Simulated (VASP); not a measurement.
A run of VASP 6.6.1 is set up as follows.

Contents of INCAR:

```
SYSTEM = Ru
  ALGO = Fast
  EDIFF = 1E-6
  ENCUT = 520
  GGA = PS
  ISIF = 2
  ISMEAR = 0
  LASPH = .True.
  LCHARG = .False.
  LREAL = .False.
  LWAVE = .False.
  NBANDS = 21
  NELM = 60
  PREC = Accurate
  SIGMA = 0.15
```

Contents of KPOINTS:

```
k-points
0
Gamma
  18 18 10
  0 0 0
```

POSCAR

```
Ru
1.0
    2.7972721434      0.0000000000      0.0000000000
   -1.3986360717      2.4225087375      0.0000000000
    0.0000000000      0.0000000000      4.2523798378
Ru
2
Direct
    0.3032818421      0.6065636843      0.2500000000
    0.6967181579      0.3934363157      0.7500000000
```

Potentials or basis: VASP PAW PBE potentials, release 64 (Ru_pv).

Run with:

```bash
$ cat potpaw_PBE.64/Ru_pv/POTCAR > POTCAR
$ mpirun -np 1 vasp_std > vasp.out
```

Q: Estimate the band gap on the k mesh.

A: Zero (bands 14 and 15 overlap by 2.49 eV).

Q: Predict the largest force.

A: 1.972 eV/Å.

Q: What does it give for the pressure?

A: -18.3 GPa.

Forces on the atoms (eV/Å):
```
Ru   0.000  1.972  0.000
Ru   0.000 -1.972  0.000
```

Caveat: the cell differs from its parent crystal (atoms displaced along a vibrational mode, the cell strained); the stress differs along the axes, from -28 to -6 GPa; the PAW data sets were made with another functional, which shifts forces and pressure a little.

Time and hardware: the PBEsol single point behind this (2 atoms in its input) took 93 s (wall time) on one MPI rank of Intel Xeon 6975P-C (Granite Rapids). The host was shared with other jobs.
